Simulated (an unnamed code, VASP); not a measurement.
## One calculation of Ba4Ti3AlO12, two programs

```
Ba Al Ti O
1.0
    -4.00600    4.00600    4.00600
     4.00600   -4.00600    4.00600
     4.00600    4.00600   -4.00600
Ba Al Ti O
4 1 3 12
Direct
  0.50081 0.50081 0.50001
  0.00080 0.00080 0.49999
  0.00080 0.50081 0.00000
  0.50081 0.00080 0.00000
  0.00092 0.00092 0.00000
  0.50088 0.50088 0.00000
  0.50079 0.00079 0.50000
  0.00079 0.50079 0.50000
  0.00071 0.25079 0.25007
  0.50070 0.75062 0.24992
  0.50070 0.25078 0.75008
  0.00071 0.75064 0.74993
  0.25079 0.00071 0.25007
  0.75062 0.50070 0.24992
  0.75064 0.00071 0.74993
  0.25078 0.50070 0.75008
  0.25056 0.25056 0.00000
  0.75075 0.75075 0.00000
  0.75071 0.25071 0.50000
  0.25071 0.75071 0.50000
```

Alike in both runs: functional PBE; k mesh 3 × 3 × 3; occupations fermi-dirac, width 0.01 eV; collinear spin.

The unnamed code relaxed the structure, and its values are those at the end. VASP's run is a single point on that final structure, the one shown.

|  | VASP | unnamed code |
| --- | --- | --- |
| version | VASP 6.6.1 | unnamed code |
| potentials or method | VASP PAW PBE potentials, release 64 (Ba_sv, Al, Ti_sv, O) | plane-wave PAW, scalar-relativistic |
| plane-wave cutoff (eV) | 520 | 420 |
| valence electrons in the cell | 151 | 151 |

|  | VASP | unnamed code | unnamed code less VASP |
| --- | --- | --- | --- |
| pressure (GPa) | 1.4 | -0.3 | -1.68 |
| rms of the force components (eV/Å) | 0.011 | 0.004 | -0.0078 |
| net moment per atom (μB) | 0.00 | 0.00 | 0.000 |

With one functional, cell and mesh, what is left measures potentials, basis and numerics. The unnamed code's warnings: seeded moment not kept, stress scf threshold loose.

The k mesh is coarse, so the values compare programs but aren't converged. Neither program's run includes spin-orbit coupling.

Cost of the runs:

- unnamed code: 6.9 min of wall time on 1 thread of an Arm Neoverse V1, started by `dft run input.yaml --threads 1 --pin off --max-ram 3072MiB --backend cpu --events-out ev --progress --plain --runs-dir out`.

Each run was timed once on a host shared with other jobs, which can slow it. The unnamed code's time covers its whole relaxation, of 6 steps. The unnamed code was a development build.
